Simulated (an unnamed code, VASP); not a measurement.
**One calculation of SbSeBr3, two programs**

```
Sb Se Br
1.0
     3.25622   -4.60132    0.00000
     3.25622    4.60132    0.00000
     0.00000    0.00000    5.14616
Sb Se Br
1 1 3
Direct
  0.00000 0.00000 0.00000
  0.50000 0.50000 0.00000
  0.00000 0.50000 0.50000
  0.50000 0.00000 0.50000
  0.50000 0.50000 0.50000
```

Alike in both runs: task relaxation of cell and atoms; functional PBE; k mesh 4 × 4 × 4; occupations gaussian, width 0.1 eV; no spin polarisation.

|  | VASP | unnamed code |
| --- | --- | --- |
| version | VASP 6.6.1 | unnamed code |
| potentials or method | VASP PAW PBE potentials, release 64 (Sb, Se, Br), cutoff 600 eV | scalar-relativistic, plane waves, PAW |
| valence electrons in the cell | 32 | 52 |

VASP gave:

| Property | Result |
| --- | --- |
| gap on the k mesh at the Fermi level, each at its own relaxed structure (eV) | none |
| relaxed volume (Å³/atom) | 41.58 |
| relaxed length of the cell vector where the two differ most in proportion (Å) | 7.775 |

Task: What did the unnamed code give for the same quantities?

Result: gap on the k mesh at the Fermi level, each at its own relaxed structure (eV): none; relaxed volume (Å³/atom): 40.32; relaxed length of the cell vector where the two differ most in proportion (Å): 7.585.

A gap of «none» marks a metal or a gap that the smearing closes. VASP's potentials hold 32 valence electrons a cell and the unnamed code's 52, so a difference there can come from the potentials and not from the codes.

Neither program's run includes spin-orbit coupling. Noted on VASP's run: the volume moved by over 15 %.

How long it took:

|  | VASP | unnamed code |
| --- | --- | --- |
| wall time | not given | 112 s |
| run on | 1 core | 1 thread |
| processor | Intel Xeon 8259CL | Arm Neoverse V2 |
| launch command | `mpirun -np 1 vasp_std > vasp.out` | `dft run input.yaml --threads 1 --pin off --max-ram 2560MiB --backend cpu --events-out ev --progress --plain --runs-dir out` |

Each time is that of a single run on a shared host, so it is rough. The unnamed code's time covers its whole relaxation, of 17 steps. The unnamed code was a development build.
